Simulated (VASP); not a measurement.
# KCl (I4/mmm) in VASP: a series of runs

KCl is run at these levels: PBE; tasks: single point.

Program: VASP 6.6.1. These are calculated values, not measurements. Logs are shortened: lines on timing, memory, paths and dates and some standing lists are left out, and cuts for length are marked.

### Step 1. The cell of the first run

The structure is tetragonal, space group I4/mmm (No. 139). The conventional cell has a = 4.532 Å, b = 4.532 Å, c = 6.371 Å, α = 90.00°, β = 90.00°, γ = 90.00°. Within 4.2 Å of K (site symmetry 4/mmm) lie 6 Cl at 3.19 to 3.20 Å. Within 4.2 Å of Cl (site symmetry 4/mmm) lie 6 K at 3.19 to 3.20 Å.

### Step 2. Single point, PBE

The input, INCAR:

```
SYSTEM = KCl
PREC = Accurate ; ENCUT = 500
EDIFF = 1E-6 ; ISMEAR = 0
SIGMA = 0.02 ; LREAL = .False.
LASPH = .True. ; NELM = 120
ALGO = Normal ; ISIF = 2
LWAVE = .False. ; LCHARG = .False.
GGA = PE ; NBANDS = 24
GGA_COMPAT = .False.
```

The input, KPOINTS:

```
Automatic mesh
0
Gamma
  6 6 4
  0 0 0
```

The input, POSCAR:

```
KCl
1.0
    4.5324296884      0.0000000000      0.0000000000
    0.0000000000      4.5324296884      0.0000000000
    0.0000000000      0.0000000000      6.3714205998
K Cl
2 2
Direct
    0.0000000000      0.0000000000      0.0000000000
    0.5000000000      0.5000000000      0.5000000000
    0.5000000000      0.5000000000      0.0000000000
    0.0000000000      0.0000000000      0.5000000000
```

Potentials or basis: VASP PAW PBE potentials, release 64 (K_sv, Cl).

On the command line:

```
$ cat potpaw_PBE.64/K_sv/POTCAR potpaw_PBE.64/Cl/POTCAR > POTCAR
$ mpirun -np 1 vasp_std > vasp.out
```

OUTCAR:

```text
SYSTEM = KCl
   PREC = Accurate
   ENCUT = 500
   EDIFF = 1E-6
   ISMEAR = 0
   LREAL = .False.
   LASPH = .True.
   NELM = 120
   ISIF = 2
   GGA = PE

 ion  position               nearest neighbor table
   1  0.000  0.000  0.000-   4 3.19   4 3.19   3 3.20   3 3.20   3 3.20   3 3.20
   2  0.500  0.500  0.500-   3 3.19   3 3.19   4 3.20   4 3.20   4 3.20   4 3.20
   3  0.500  0.500  0.000-   2 3.19   2 3.19   1 3.20   1 3.20   1 3.20   1 3.20
   4  0.000  0.000  0.500-   1 3.19   1 3.19   2 3.20   2 3.20   2 3.20   2 3.20

  LATTYP: Found a simple tetragonal cell.
 ALAT       =     4.5324296884
 C/A-ratio  =     1.4057406375

  Lattice vectors:

 A1 = (   4.5324296884,   0.0000000000,   0.0000000000)
 A2 = (   0.0000000000,   4.5324296884,   0.0000000000)
 A3 = (   0.0000000000,   0.0000000000,   6.3714205998)

Analysis of symmetry for initial positions (statically):
=====================================================================
 Subroutine PRICEL returns following result:

  LATTYP: Found a body centered tetragonal cell.
 ALAT       =     4.5324296884
 C/A-ratio  =     1.4057406375

  Lattice vectors:

 A1 = (  -2.2662148442,  -2.2662148442,  -3.1857102999)
 A2 = (   2.2662148442,   2.2662148442,  -3.1857102999)
 A3 = (   2.2662148442,  -2.2662148442,   3.1857102999)

   2 primitive cells build up your supercell.

 Routine SETGRP: Setting up the symmetry group for a
 simple tetragonal supercell.

 Subroutine GETGRP returns: Found 16 space group operations
 (whereof 16 operations were pure point group operations)
 out of a pool of 16 trial point group operations.

The static configuration has the point symmetry D_4h.

Analysis of symmetry for dynamics (positions and initial velocities):
=====================================================================
 Subroutine PRICEL returns following result:

  LATTYP: Found a body centered tetragonal cell.
 ALAT       =     4.5324296884
 C/A-ratio  =     1.4057406375

  Lattice vectors:

 A1 = (  -2.2662148442,  -2.2662148442,  -3.1857102999)
 A2 = (   2.2662148442,   2.2662148442,  -3.1857102999)
 A3 = (   2.2662148442,  -2.2662148442,   3.1857102999)

   2 primitive cells build up your supercell.

 Routine SETGRP: Setting up the symmetry group for a
 simple tetragonal supercell.

 Subroutine GETGRP returns: Found 16 space group operations
 (whereof 16 operations were pure point group operations)
 out of a pool of 16 trial point group operations.

The dynamic configuration has the point symmetry D_4h.

 Subroutine INISYM returns: Found 16 space group operations
 (whereof 16 operations are pure point group operations),
 and found     2 'primitive' translations

----------------------------------------------------------------------------------------

                                     Primitive cell

  volume of cell :      65.4438

  direct lattice vectors                    reciprocal lattice vectors
    -2.266214844 -2.266214844 -3.185710300     0.000000000 -0.220632215 -0.156950869
     2.266214844  2.266214844 -3.185710300     0.220632215  0.000000000 -0.156950869
     2.266214844 -2.266214844  3.185710300     0.220632215 -0.220632215  0.000000000

  length of vectors
     4.518872598  4.518872598  4.518872598     0.270762164  0.270762164  0.312021070

  position of ions in fractional coordinates (direct lattice)
     0.000000000  0.000000000  0.000000000
     0.500000000  0.500000000  0.000000000

  ion indices of the primitive-cell ions
   primitive index   ion index
                 1           1
                 2           4

----------------------------------------------------------------------------------------

 KPOINTS: Automatic mesh

Automatic generation of k-mesh.
 Grid dimensions read from file:
 generate k-points for:    6    6    4

 Generating k-lattice:

  Cartesian coordinates                     Fractional coordinates (reciprocal lattice)
     0.036772036  0.000000000  0.000000000     0.166666667  0.000000000  0.000000000
     0.000000000  0.036772036  0.000000000     0.000000000  0.166666667  0.000000000
     0.000000000  0.000000000  0.039237717     0.000000000  0.000000000  0.250000000

  Length of vectors
     0.036772036  0.036772036  0.039237717

  Shift w.r.t. Gamma in fractional coordinates (k-lattice)
     0.000000000  0.000000000  0.000000000

 Subroutine IBZKPT returns following result:
 ===========================================

 Found     30 irreducible k-points:

 Following reciprocal coordinates:
            Coordinates               Weight
  0.000000  0.000000  0.000000      1.000000
  0.166667  0.000000  0.000000      4.000000
  0.333333  0.000000  0.000000      4.000000
  0.500000  0.000000  0.000000      2.000000
  0.166667  0.166667  0.000000      4.000000
  0.333333  0.166667  0.000000      8.000000
[... 16 lines left out ...]
  0.333333  0.000000  0.500000      4.000000
  0.500000  0.000000  0.500000      2.000000
 [... further k-points ...]
   k-points           NKPTS =     30   k-points in BZ     NKDIM =     30   number of bands    NBANDS=     24
   number of dos      NEDOS =    301   number of ions     NIONS =      4
   total plane-waves  NPLWV =  62208
   dimension x,y,z NGX =    36 NGY =   36 NGZ =   48
   dimension x,y,z NGXF=    72 NGYF=   72 NGZF=   96
   ions per type =               2   2
   NGX,Y,Z   is equivalent  to a cutoff of  13.20, 13.20, 12.52 a.u.
   NGXF,Y,Z  is equivalent  to a cutoff of  26.41, 26.41, 25.05 a.u.
 SYSTEM =  KCl
   PREC   = accura    normal or accurate (medium, high low for compatibility)
   ISTART =      0    job   : 0-new  1-cont  2-samecut
   ICHARG =      2    charge: 1-file 2-atom 10-const
   ISPIN  =      1    spin polarized calculation?
   LNONCOLLINEAR =      F non collinear calculations
   LSORBIT =      F    spin-orbit coupling
   LASPH  =      T    aspherical Exc in radial PAW
   ENCUT  =  500.0 eV  36.75 Ry    6.06 a.u.   8.26  8.26 11.62*2*pi/ulx,y,z
   NELM   =    120;   NELMIN=  2; NELMDL= -5     # of ELM steps
   EDIFF  = 0.1E-05   stopping-criterion for ELM
   LREAL  =      F    real-space projection
   EDIFFG = 0.1E-04   stopping-criterion for IOM
   NSW    =      0    number of steps for IOM
   IBRION =     -1    ionic relax: 0-MD 1-quasi-New 2-CG
   NFREE  =      0    steps in history (QN), initial steepest desc. (CG)
   ISIF   =      2    stress and relaxation
   ISYM   =      2    0-nonsym 1-usesym 2-fastsym
   POTIM  = 0.5000    time-step for ionic-motion
   TEBEG  =    0.0;   TEEND  =   0.0 temperature during run
   PSTRESS=    0.0 pullay stress
   NELECT =      32.0000    total number of electrons
   NUPDOWN=      -1.0000    fix difference up-down
   EMIN   =  10.00;   EMAX   =-10.00  energy-range for DOS
   EFERMI =   0.00;   METHOD = LEGACY
   ISMEAR =     0;   SIGMA  =   0.02  broadening in eV -4-tet -1-fermi 0-gaus
   EFERMI_NEDOS =   21; number of points for ismear=-14 and -15
   IALGO  =     38    algorithm
   IMIX   =      4    mixing-type and parameters
     AMIX     =   0.40;   BMIX     =  1.00
     AMIX_MAG =   1.60;   BMIX_MAG =  1.00
  volume/ion in A,a.u.               =      32.72       220.82
  Fermi-wavevector in a.u.,A,eV,Ry     =   1.023667  1.934450 14.257464  1.047894
  Thomas-Fermi vector in A             =   2.157413
   LORBIT       =      0    0 simple, 1 ext, 2 COOP (PROOUT), +10 PAW based schemes
   GGA     = PE    functional components
   LHFCALC =     F    Hartree Fock is set to
   AEXX    =    0.0000 exact exchange contribution
   IVDW    =     0    specifies the selected vdW correction
   LEPSILON=     F    determine dielectric tensor
   LRPA    =     F    only Hartree local field effects (RPA)
 non-spin polarized calculation
 Gauss-broadening in eV      SIGMA  =   0.02
  energy-cutoff  :      500.00
  volume of cell :      130.89
 maximum number of plane-waves:      3352
 NGX is ok and might be reduce to    36

 number of electron      31.9999997 magnetization

 Free energy of the ion-electron system (eV)
  ---------------------------------------------------
  ext. energy  EPLUGINS =         0.00000000
  ---------------------------------------------------
  free energy    TOTEN  =       -13.62135721 eV

  energy without entropy =      -13.62135721  energy(sigma->0) =      -13.62135721

 E-fermi :  -1.8614     XC(G=0):  -7.3403

 val. band max:       -2.0284709714   @ k =   0.0000   0.0000   0.0000
 cond. band min:       2.9908823702   @ k =   0.0000   0.0000   0.0000
 fundamental gap:      5.0193533417
 Fermi energy:        -1.8614105796

 k-point     1 :       0.0000    0.0000    0.0000
  band No.  band energies     occupation
      1     -29.3513      2.00000
      2     -29.3406      2.00000
      3     -14.0953      2.00000
      4     -14.0059      2.00000
      5     -12.9271      2.00000
      6     -12.8578      2.00000
[... 16 lines left out ...]
     23       7.1539      0.00000
     24       7.1820      0.00000

 k-point     2 :       0.1667    0.0000    0.0000
  band No.  band energies     occupation
      1     -29.3499      2.00000
      2     -29.3406      2.00000
      3     -14.1256      2.00000
      4     -14.0513      2.00000
      5     -12.9177      2.00000
      6     -12.8513      2.00000
[... 16 lines left out ...]
     23       7.2732      0.00000
     24       7.3446      0.00000

 k-point     3 :       0.3333    0.0000    0.0000
  band No.  band energies     occupation
      1     -29.3466      2.00000
      2     -29.3412      2.00000
      3     -14.1777      2.00000
      4     -14.1377      2.00000
      5     -12.8932      2.00000
      6     -12.8357      2.00000
[... 16 lines left out ...]
     23       7.5120      0.00000
     24       7.7370      0.00000

 k-point     4 :       0.5000    0.0000    0.0000
  band No.  band energies     occupation
      1     -29.3432      2.00000
      2     -29.3432      2.00000
      3     -14.1897      2.00000
      4     -14.1897      2.00000
      5     -12.8624      2.00000
      6     -12.8624      2.00000
[... 16 lines left out ...]
     23       7.7108      0.00000
     24       7.7108      0.00000

 k-point     5 :       0.1667    0.1667    0.0000
  band No.  band energies     occupation
      1     -29.3486      2.00000
      2     -29.3406      2.00000
      3     -14.1359      2.00000
      4     -14.0711      2.00000
      5     -12.9094      2.00000
      6     -12.8751      2.00000
[... 16 lines left out ...]
     23       6.9950      0.00000
     24       7.3748      0.00000

 k-point     6 :       0.3333    0.1667    0.0000
  band No.  band energies     occupation
      1     -29.3456      2.00000
      2     -29.3410      2.00000
      3     -14.1529      2.00000
      4     -14.1151      2.00000
      5     -12.8878      2.00000
      6     -12.8693      2.00000
[... 16 lines left out ...]
     23       7.7153      0.00000
     24       7.7478      0.00000
[... 379 lines left out ...]
 k-point    21 :       0.0000    0.0000    0.5000
  band No.  band energies     occupation
      1     -29.3459      2.00000
      2     -29.3459      2.00000
      3     -14.1431      2.00000
      4     -14.1431      2.00000
      5     -12.8343      2.00000
      6     -12.8343      2.00000
[... 16 lines left out ...]
     23       7.7206      0.00000
     24       7.7206      0.00000

 k-point    22 :       0.1667    0.0000    0.5000
  band No.  band energies     occupation
      1     -29.3452      2.00000
      2     -29.3452      2.00000
      3     -14.1754      2.00000
      4     -14.1754      2.00000
      5     -12.8308      2.00000
      6     -12.8308      2.00000
[... 16 lines left out ...]
     23       7.8125      0.00000
     24       7.8139      0.00000

 k-point    23 :       0.3333    0.0000    0.5000
  band No.  band energies     occupation
      1     -29.3438      2.00000
      2     -29.3438      2.00000
      3     -14.2358      2.00000
      4     -14.2358      2.00000
      5     -12.8237      2.00000
      6     -12.8237      2.00000
[... 16 lines left out ...]
     23       8.1297      0.00000
     24       8.1298      0.00000

 k-point    24 :       0.5000    0.0000    0.5000
  band No.  band energies     occupation
      1     -29.3432      2.00000
      2     -29.3432      2.00000
      3     -14.2643      2.00000
      4     -14.2643      2.00000
      5     -12.8202      2.00000
      6     -12.8202      2.00000
[... 16 lines left out ...]
     23       8.3370      0.00000
     24       8.3370      0.00000

 [... further k-points ...]

------------------------ aborting loop because EDIFF is reached ----------------------------------------

  FORCE on cell =-STRESS in cart. coord.  units (eV):
  Direction    XX          YY          ZZ          XY          YZ          ZX
  --------------------------------------------------------------------------------------
  -------------------------------------------------------------------------------------
  Total       -0.1416445     -0.1416445      0.0026748      0.0000000      0.0000000      0.0000000
  in kB       -1.7338508     -1.7338508      0.0327423      0.0000000      0.0000000      0.0000000
  external PRESSURE =      -1.1449864 kB  Pullay stress =       0.0000000 kB

 VOLUME and BASIS-vectors are now :
 -----------------------------------------------------------------------------
  energy-cutoff  :      500.00
  volume of cell :      130.89
      direct lattice vectors                 reciprocal lattice vectors
     4.532429688  0.000000000  0.000000000     0.220632215  0.000000000  0.000000000
     0.000000000  4.532429688  0.000000000     0.000000000  0.220632215  0.000000000
     0.000000000  0.000000000  6.371420600     0.000000000  0.000000000  0.156950869

 POSITION                                       TOTAL-FORCE (eV/Angst)
 -----------------------------------------------------------------------------------
      0.00000      0.00000      0.00000         0.000000      0.000000     -0.000000
      2.26621      2.26621      3.18571         0.000000      0.000000      0.000000
      2.26621      2.26621      0.00000        -0.000000     -0.000000     -0.000000
      0.00000      0.00000      3.18571         0.000000      0.000000     -0.000000
 -----------------------------------------------------------------------------------
    total drift:                                0.000000      0.000000      0.000000

  FREE ENERGIE OF THE ION-ELECTRON SYSTEM (eV)
  ---------------------------------------------------
  free  energy   TOTEN  =       -13.6213572073 eV

  energy  without entropy=      -13.6213572073  energy(sigma->0) =      -13.62135721
```

Wall time 79 s (1 thread of Intel Xeon 8481C, shared host); peak memory 0.27 GiB.

What came out:

* Free energy: -13.6214 eV
* Pressure: -0.1 GPa
* Band gap on the k mesh: 5.02 eV

Stress tensor (GPa, compression positive):
```
-0.17  0.00  0.00
 0.00 -0.17  0.00
 0.00  0.00  0.00
```

### Step 3. Single point, PBE

This run uses another cell than the first one, of 32.60 Å³/atom.

The input, INCAR:

```
ALGO = Normal
EDIFF = 1E-6
ENCUT = 500
GGA = PE
GGA_COMPAT = F
ISIF = 2
ISMEAR = 0
LASPH = T
LCHARG = F
LREAL = F
LWAVE = F
NBANDS = 24
NELM = 120
PREC = Accurate
SIGMA = 0.02
```

The input, KPOINTS:

```
k-points
0
Gamma
  6 6 4
```

Changes to POSCAR since step 2:

```diff
@@ -4,3 +4,3 @@
     0.0000000000      4.5324296884      0.0000000000
-    0.0000000000      0.0000000000      6.3714205998
+    0.0000000000      0.0000000000      6.3474606348
 K Cl
```

Potentials or basis: VASP PAW PBE potentials, release 64 (K_sv, Cl).

On the command line:

```
$ cat potpaw_PBE.64/K_sv/POTCAR potpaw_PBE.64/Cl/POTCAR > POTCAR
$ mpirun -np 1 vasp_std > vasp.out
```

Wall time 2 min (1 thread of Intel Xeon (Emerald Rapids), shared host); peak memory 0.26 GiB.

Results (log left out):

- Free energy: -13.6209 eV
- Pressure: -0.1 GPa
- Band gap on the k mesh: 5.03 eV

Stress tensor (GPa, compression positive):
```
-0.15  0.00  0.00
 0.00 -0.15  0.00
 0.00  0.00  0.15
```

Levels at points of the mesh, in eV from the valence-band top:
```csv
k point,band 13,band 14,band 15,band 16,band 17,band 18,band 19,band 20
"(0.00, 0.00, 0.00)",-0.22,0.00,0.00,0.00,5.03,6.55,8.15,8.33
"(0.50, 0.00, 0.00)",-0.30,-0.30,-0.28,-0.28,7.44,7.44,8.06,8.06
"(0.50, 0.50, 0.00)",-0.21,-0.21,-0.21,-0.21,6.57,6.57,8.13,8.13
"(0.00, 0.00, 0.50)",-0.13,-0.13,-0.13,-0.13,6.45,6.45,7.26,7.26
"(0.50, 0.00, 0.50)",-0.29,-0.29,-0.29,-0.29,7.45,7.45,8.41,8.41
"(0.50, 0.50, 0.50)",-0.45,-0.45,-0.45,-0.45,7.98,7.98,7.98,7.98
```

A k mesh can miss the band edges.

[end of part 1 of 2]
